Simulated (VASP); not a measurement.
# Ti3C2 (P6_3/mmc) in VASP: further runs

Ti3C2 is run at these levels: PBEsol; tasks: relaxation of cell and atoms, single point.

All numbers are computed with VASP 6.6.1; they aren't measurements. Logs are shortened: lines on timing, memory, paths and dates and some standing lists are left out, and cuts for length are marked.

## Step 1: The cell of the first run

The structure is hexagonal, space group P6_3/mmc (No. 194). Conventional cell: a = 2.939 Å, b = 2.939 Å, c = 14.388 Å, α = 90.00°, β = 90.00°, γ = 120.00°. Within 2.7 Å of Ti (site symmetry 3m) lie 3 C at 1.99 Å and 1 Ti at 2.60 Å. Within 3.0 Å of Ti (site symmetry -3m) lie 6 C at 2.11 Å and 12 Ti at 2.85 to 2.94 Å. C (site symmetry 3m) has 6 Ti at 1.99 to 2.11 Å within 2.6 Å.

## Step 2: Relaxation of cell and atoms, PBEsol, target pressure 20 GPa, at which the enthalpy is minimised

INCAR reads:

```
PREC     = Accurate       # precision mode
ENCUT    = 600            # plane-wave cutoff, eV
EDIFF    = 1E-6           # SCF threshold, eV
ISMEAR   = 0              # smearing method
SIGMA    = 0.1            # smearing width, eV
LREAL    = False          # projectors in reciprocal space
LASPH    = True           # aspherical terms in the spheres
NELM     = 60             # most SCF steps
ALGO     = Normal         # electronic algorithm
ISIF     = 3              # what is computed and relaxed
LWAVE    = False          # write WAVECAR
LCHARG   = False          # write CHGCAR
GGA      = PS             # functional
IBRION   = 2              # ionic algorithm
NSW      = 70             # ionic steps
EDIFFG   = -0.008         # ionic threshold
PSTRESS  = 200.0
```

KPOINTS reads:

```
Automatic mesh
0
Gamma
  12 12 4
```

POSCAR reads:

```
Ti3C2
1.0
    2.9391158027      0.0000000000      0.0000000000
   -1.4695579014      2.5453489498      0.0000000000
    0.0000000000      0.0000000000     14.3884930089
Ti C
6 4
Direct
    0.3333333333      0.6666666667      0.8404559727
    0.6666666667      0.3333333333      0.3404559727
    0.6666666667      0.3333333333      0.1595440273
    0.3333333333      0.6666666667      0.6595440273
    0.0000000000      0.0000000000      0.0000000000
    0.0000000000      0.0000000000      0.5000000000
    0.6666666667      0.3333333333      0.9132828995
    0.3333333333      0.6666666667      0.4132828995
    0.6666666667      0.3333333333      0.5867171005
    0.3333333333      0.6666666667      0.0867171005
```

Potentials or basis: VASP PAW PBE potentials, release 64 (Ti_sv, C).

Started as:

```
$ cat potpaw_PBE.64/Ti_sv/POTCAR potpaw_PBE.64/C/POTCAR > POTCAR
$ mpirun -np 1 vasp_std > vasp.out
```

OUTCAR:

```text
PREC = Accurate
   ENCUT = 600
   EDIFF = 1E-6
   ISMEAR = 0
   LREAL = False
   LASPH = True
   NELM = 60
   ISIF = 3
   GGA = PS
   IBRION = 2
   NSW = 70
   EDIFFG = -0.008
   PSTRESS = 200.0

 ion  position               nearest neighbor table
   1  0.333  0.667  0.840-   7 1.99   7 1.99   7 1.99   4 2.60   5 2.85   5 2.85   5 2.85
   2  0.667  0.333  0.340-   8 1.99   8 1.99   8 1.99   3 2.60   6 2.85   6 2.85   6 2.85
   3  0.667  0.333  0.160-  10 1.99  10 1.99  10 1.99   2 2.60   5 2.85   5 2.85   5 2.85
   4  0.333  0.667  0.660-   9 1.99   9 1.99   9 1.99   1 2.60   6 2.85   6 2.85   6 2.85
   5  0.000  0.000  0.000-   7 2.11  10 2.11   7 2.11  10 2.11   7 2.11  10 2.11   1 2.85   3 2.85
                             1 2.85   3 2.85   3 2.85   1 2.85
   6  0.000  0.000  0.500-   8 2.11   9 2.11   9 2.11   8 2.11   9 2.11   8 2.11   2 2.85   4 2.85
                             4 2.85   2 2.85   2 2.85   4 2.85
   7  0.667  0.333  0.913-   1 1.99   1 1.99   1 1.99   5 2.11   5 2.11   5 2.11
   8  0.333  0.667  0.413-   2 1.99   2 1.99   2 1.99   6 2.11   6 2.11   6 2.11
   9  0.667  0.333  0.587-   4 1.99   4 1.99   4 1.99   6 2.11   6 2.11   6 2.11
  10  0.333  0.667  0.087-   3 1.99   3 1.99   3 1.99   5 2.11   5 2.11   5 2.11

  LATTYP: Found a hexagonal cell.
 ALAT       =     2.9391158027
 C/A-ratio  =     4.8955175552

  Lattice vectors:

 A1 = (   2.9391158027,   0.0000000000,   0.0000000000)
 A2 = (  -1.4695579014,   2.5453489498,   0.0000000000)
 A3 = (   0.0000000000,   0.0000000000,  14.3884930089)

Analysis of symmetry for initial positions (statically):
=====================================================================
 Subroutine PRICEL returns:
 Original cell was already a primitive cell.

 Routine SETGRP: Setting up the symmetry group for a
 hexagonal supercell.

 Subroutine GETGRP returns: Found 24 space group operations
 (whereof 12 operations were pure point group operations)
 out of a pool of 24 trial point group operations.

The static configuration has the point symmetry D_3d.
 The point group associated with its full space group is D_6h.

Analysis of symmetry for dynamics (positions and initial velocities):
=====================================================================
 Subroutine PRICEL returns:
 Original cell was already a primitive cell.

 Routine SETGRP: Setting up the symmetry group for a
 hexagonal supercell.

 Subroutine GETGRP returns: Found 24 space group operations
 (whereof 12 operations were pure point group operations)
 out of a pool of 24 trial point group operations.

The dynamic configuration has the point symmetry D_3d.
 The point group associated with its full space group is D_6h.

 Subroutine INISYM returns: Found 24 space group operations
 (whereof 12 operations are pure point group operations),
 and found     1 'primitive' translations

----------------------------------------------------------------------------------------

                                     Primitive cell

  volume of cell :     107.6414

  direct lattice vectors                    reciprocal lattice vectors
     2.939115803  0.000000000  0.000000000     0.340238380  0.196436720  0.000000000
    -1.469557901  2.545348950  0.000000000     0.000000000  0.392873441  0.000000000
     0.000000000  0.000000000 14.388493009     0.000000000  0.000000000  0.069499982

  length of vectors
     2.939115803  2.939115803 14.388493009     0.392873441  0.392873441  0.069499982

  position of ions in fractional coordinates (direct lattice)
     0.333333333  0.666666667  0.840455973
     0.666666667  0.333333333  0.340455973
     0.666666667  0.333333333  0.159544027
     0.333333333  0.666666667  0.659544027
     0.000000000  0.000000000  0.000000000
     0.000000000  0.000000000  0.500000000
     0.666666667  0.333333333  0.913282899
     0.333333333  0.666666667  0.413282899
     0.666666667  0.333333333  0.586717101
     0.333333333  0.666666667  0.086717101

  ion indices of the primitive-cell ions
   primitive index   ion index
                 1           1
                 2           2
                 3           3
                 4           4
                 5           5
                 6           6
                 7           7
                 8           8
                 9           9
                10          10

----------------------------------------------------------------------------------------

 KPOINTS: Automatic mesh

Automatic generation of k-mesh.
 Grid dimensions read from file:
 generate k-points for:   12   12    4

 Generating k-lattice:

  Cartesian coordinates                     Fractional coordinates (reciprocal lattice)
     0.028353198  0.016369727  0.000000000     0.083333333  0.000000000  0.000000000
     0.000000000  0.032739453  0.000000000     0.000000000  0.083333333  0.000000000
     0.000000000  0.000000000  0.017374995     0.000000000  0.000000000  0.250000000

  Length of vectors
     0.032739453  0.032739453  0.017374995

  Shift w.r.t. Gamma in fractional coordinates (k-lattice)
     0.000000000  0.000000000  0.000000000

 Subroutine IBZKPT returns following result:
 ===========================================

 Found     57 irreducible k-points:

 Following reciprocal coordinates:
            Coordinates               Weight
  0.000000  0.000000  0.000000      1.000000
  0.083333  0.000000  0.000000      6.000000
  0.166667  0.000000  0.000000      6.000000
  0.250000  0.000000  0.000000      6.000000
  0.333333  0.000000  0.000000      6.000000
  0.416667  0.000000  0.000000      6.000000
[... 16 lines left out ...]
  0.250000  0.000000  0.250000     12.000000
  0.333333  0.000000  0.250000     12.000000
 [... further k-points ...]
   k-points           NKPTS =     57   k-points in BZ     NKDIM =     57   number of bands    NBANDS=     52
   number of dos      NEDOS =    301   number of ions     NIONS =     10
   total plane-waves  NPLWV =  69120
   dimension x,y,z NGX =    24 NGY =   24 NGZ =  120
   dimension x,y,z NGXF=    48 NGYF=   48 NGZF=  240
   ions per type =               6   4
   NGX,Y,Z   is equivalent  to a cutoff of  13.58, 13.58, 13.86 a.u.
   NGXF,Y,Z  is equivalent  to a cutoff of  27.15, 27.15, 27.73 a.u.
 SYSTEM =  unknown system
   PREC   = accura    normal or accurate (medium, high low for compatibility)
   ISTART =      0    job   : 0-new  1-cont  2-samecut
   ICHARG =      2    charge: 1-file 2-atom 10-const
   ISPIN  =      1    spin polarized calculation?
   LNONCOLLINEAR =      F non collinear calculations
   LSORBIT =      F    spin-orbit coupling
   LASPH  =      T    aspherical Exc in radial PAW
   ENCUT  =  600.0 eV  44.10 Ry    6.64 a.u.   5.87  5.87 28.74*2*pi/ulx,y,z
   NELM   =     60;   NELMIN=  2; NELMDL= -5     # of ELM steps
   EDIFF  = 0.1E-05   stopping-criterion for ELM
   LREAL  =      F    real-space projection
   EDIFFG = -.8E-02   stopping-criterion for IOM
   NSW    =     70    number of steps for IOM
   IBRION =      2    ionic relax: 0-MD 1-quasi-New 2-CG
   NFREE  =      1    steps in history (QN), initial steepest desc. (CG)
   ISIF   =      3    stress and relaxation
   ISYM   =      2    0-nonsym 1-usesym 2-fastsym
   POTIM  = 0.5000    time-step for ionic-motion
   TEBEG  =    0.0;   TEEND  =   0.0 temperature during run
   PSTRESS=  200.0 pullay stress
   NELECT =      88.0000    total number of electrons
   NUPDOWN=      -1.0000    fix difference up-down
   EMIN   =  10.00;   EMAX   =-10.00  energy-range for DOS
   EFERMI =   0.00;   METHOD = LEGACY
   ISMEAR =     0;   SIGMA  =   0.10  broadening in eV -4-tet -1-fermi 0-gaus
   EFERMI_NEDOS =   21; number of points for ismear=-14 and -15
   IALGO  =     38    algorithm
   IMIX   =      4    mixing-type and parameters
     AMIX     =   0.40;   BMIX     =  1.00
     AMIX_MAG =   1.60;   BMIX_MAG =  1.00
  volume/ion in A,a.u.               =      10.76        72.64
  Fermi-wavevector in a.u.,A,eV,Ry     =   1.530768  2.892731 31.881846  2.343250
  Thomas-Fermi vector in A             =   2.638205
   LORBIT       =      0    0 simple, 1 ext, 2 COOP (PROOUT), +10 PAW based schemes
   GGA     = PS    functional components
   LHFCALC =     F    Hartree Fock is set to
   AEXX    =    0.0000 exact exchange contribution
   IVDW    =     0    specifies the selected vdW correction
   LEPSILON=     F    determine dielectric tensor
   LRPA    =     F    only Hartree local field effects (RPA)
 conjugate gradient relaxation of ions
 non-spin polarized calculation
 Gauss-broadening in eV      SIGMA  =   0.10
  energy-cutoff  :      600.00
  volume of cell :      107.64
 maximum number of plane-waves:      3616
 NGX is ok and might be reduce to    24

--------------------------------------- Ionic step        1  -------------------------------------------

 number of electron      87.9999994 magnetization

 Free energy of the ion-electron system (eV)
  ---------------------------------------------------
  ext. energy  EPLUGINS =         0.00000000
  ---------------------------------------------------
  free energy    TOTEN  =       -95.44436161 eV

  energy without entropy =      -95.43373846  energy(sigma->0) =      -95.43905004

------------------------ aborting loop because EDIFF is reached ----------------------------------------

  FORCE on cell =-STRESS in cart. coord.  units (eV):
  Direction    XX          YY          ZZ          XY          YZ          ZX
  --------------------------------------------------------------------------------------
  -------------------------------------------------------------------------------------
  Total       16.2898486     16.2898486     15.6750792     -0.0000000      0.0000000     -0.0000000
  in kB      242.4645728    242.4645728    233.3141013     -0.0000000      0.0000000     -0.0000000
  external PRESSURE =      39.4144156 kB  Pullay stress =     200.0000000 kB
[... 121 lines left out ...]
  energy  without entropy=      -95.6602647287  energy(sigma->0) =      -95.66607192

  enthalpy is  TOTEN    =       -82.0484804960 eV   P V=       13.6233986233

 E-fermi :   9.9734     XC(G=0): -12.7525

 val. band max:        9.9699048206   @ k =   0.0833   0.0000   0.2500
 cond. band min:       9.9802900894   @ k =   0.0000   0.0000   0.2500
 fundamental gap:      0.0103852688
 Fermi energy:         9.9734363992

 k-point     1 :       0.0000    0.0000    0.0000
  band No.  band energies     occupation
      1     -46.5137      2.00000
      2     -46.5024      2.00000
      3     -46.4272      2.00000
      4     -46.4102      2.00000
      5     -46.2254      2.00000
      6     -46.2197      2.00000
[... 1309 lines left out ...]
     51      12.0176      0.00000
     52      12.0890      0.00000

 [... further k-points ...]

[... ionic steps 4 to 9 ...]

--------------------------------------- Ionic step       10  -------------------------------------------

 number of electron      88.0000006 magnetization

------------------------ aborting loop because EDIFF is reached ----------------------------------------
[... 87 lines left out ...]
--------------------------------------- Ionic step       12  -------------------------------------------

 number of electron      88.0000006 magnetization

 Free energy of the ion-electron system (eV)
  ---------------------------------------------------
  ext. energy  EPLUGINS =         0.00000000
  ---------------------------------------------------
  free energy    TOTEN  =       -95.52056615 eV

  energy without entropy =      -95.50928691  energy(sigma->0) =      -95.51492653

 E-fermi :  10.0183     XC(G=0): -12.7821

 val. band max:       10.0007191018   @ k =   0.0000   0.0000   0.2500
 cond. band min:      10.0529426049   @ k =   0.2500   0.1667   0.2500
 fundamental gap:      0.0522235031
 Fermi energy:        10.0182834593

 k-point     1 :       0.0000    0.0000    0.0000
  band No.  band energies     occupation
      1     -46.4463      2.00000
      2     -46.4343      2.00000
      3     -46.3493      2.00000
      4     -46.3292      2.00000
      5     -46.1802      2.00000
      6     -46.1721      2.00000
[... 1352 lines left out ...]
  energy  without entropy=      -95.5092869104  energy(sigma->0) =      -95.51492653

  enthalpy is  TOTEN    =       -82.0709147417 eV   P V=       13.4496514110

 reached required accuracy - stopping structural energy minimisation
```

Wall time 1.5 h (1 thread of Intel Xeon 8259CL, shared host); peak memory 0.46 GiB.

What came out:

- Free energy: -95.5206 eV
- Relaxed volume: 10.77 Å³/atom
- Relaxed cell: a = 2.944 Å, b = 2.944 Å, c = 14.354 Å, α = 90.00°, β = 90.00°, γ = 120.00°
- Space group after relaxing (to 0.1 Å): P6_3/mmc (No. 194)
- Energy change on relaxing (the run minimises the enthalpy): -7.6 meV/atom
- Ionic steps: 12
- Pressure after relaxing: 20.0 GPa
- Largest force after relaxing: 0.004 eV/Å
- Band gap on the k mesh: zero (bands 44 and 45 overlap by 0.68 eV)

Forces on the atoms (eV/Å):
```
Ti   0.000  0.000  0.001
Ti   0.000  0.000  0.001
Ti   0.000  0.000 -0.001
Ti   0.000  0.000 -0.001
Ti   0.000  0.000  0.000
Ti   0.000  0.000  0.000
C    0.000  0.000  0.004
C    0.000  0.000  0.004
C    0.000  0.000 -0.004
C    0.000  0.000 -0.004
```

Step by step:
| step | energy change (eV) | largest force (eV/Å) | pressure (GPa) | volume (Å³) |
| --- | --- | --- | --- | --- |
| 1 | 0.0000 | 0.7985 | 23.94 | 107.64 |
| 2 | -0.4401 | 0.6333 | 10.04 | 111.82 |
| 3 | -0.2275 | 0.2421 | 18.54 | 109.14 |
| 4 | -0.1340 | 0.1488 | 19.60 | 108.26 |
| 5 | -0.0605 | 0.1824 | 20.35 | 107.64 |
| 6 | -0.0704 | 0.0254 | 19.98 | 107.70 |
| 7 | -0.0700 | 0.0247 | 20.01 | 107.69 |
| 8 | -0.0702 | 0.0268 | 20.00 | 107.70 |
| 9 | -0.0701 | 0.0069 | 20.11 | 107.69 |
| 10 | -0.0701 | 0.0044 | 20.10 | 107.69 |
| 11 | -0.0825 | 0.0035 | 19.90 | 107.79 |
| 12 | -0.0762 | 0.0041 | 19.98 | 107.74 |

Final structure:
```
Ti C
1.0
     2.94406    0.00000    0.00000
    -1.47203    2.54963    0.00000
     0.00000    0.00000   14.35386
Ti C
6 4
Direct
  0.33333 0.66667 0.83760
  0.66667 0.33333 0.33760
  0.66667 0.33333 0.16240
  0.33333 0.66667 0.66240
  0.00000 0.00000 0.00000
  0.00000 0.00000 0.50000
  0.66667 0.33333 0.91238
  0.33333 0.66667 0.41238
  0.66667 0.33333 0.58762
  0.33333 0.66667 0.08762
```

Levels at points of the mesh, in eV from the Fermi level:
```csv
k point,band 40,band 41,band 42,band 43,band 44,band 45,band 46,band 47,band 48,band 49
"(0.00, 0.00, 0.00)",-1.64,-1.64,-1.59,-0.10,0.44,0.44,0.48,0.70,0.70,1.31
"(0.50, 0.00, 0.00)",-2.02,-1.86,-1.73,-1.50,-1.44,0.31,0.71,2.04,2.12,2.25
"(0.00, 0.00, 0.50)",-1.74,-1.68,-1.68,0.19,0.19,0.55,0.55,0.55,0.55,1.50
"(0.50, 0.00, 0.50)",-2.08,-1.87,-1.87,-1.46,-1.46,0.51,0.51,2.14,2.14,2.44
```

Caveat: the cell is relaxed towards a set pressure, so the run minimises the enthalpy, not the energy; the PAW data sets were made with another functional, which shifts forces and pressure a little.

[end of part 1 of 2]

The gap in the log of VASP goes by the Fermi energy; the results here count the filled bands.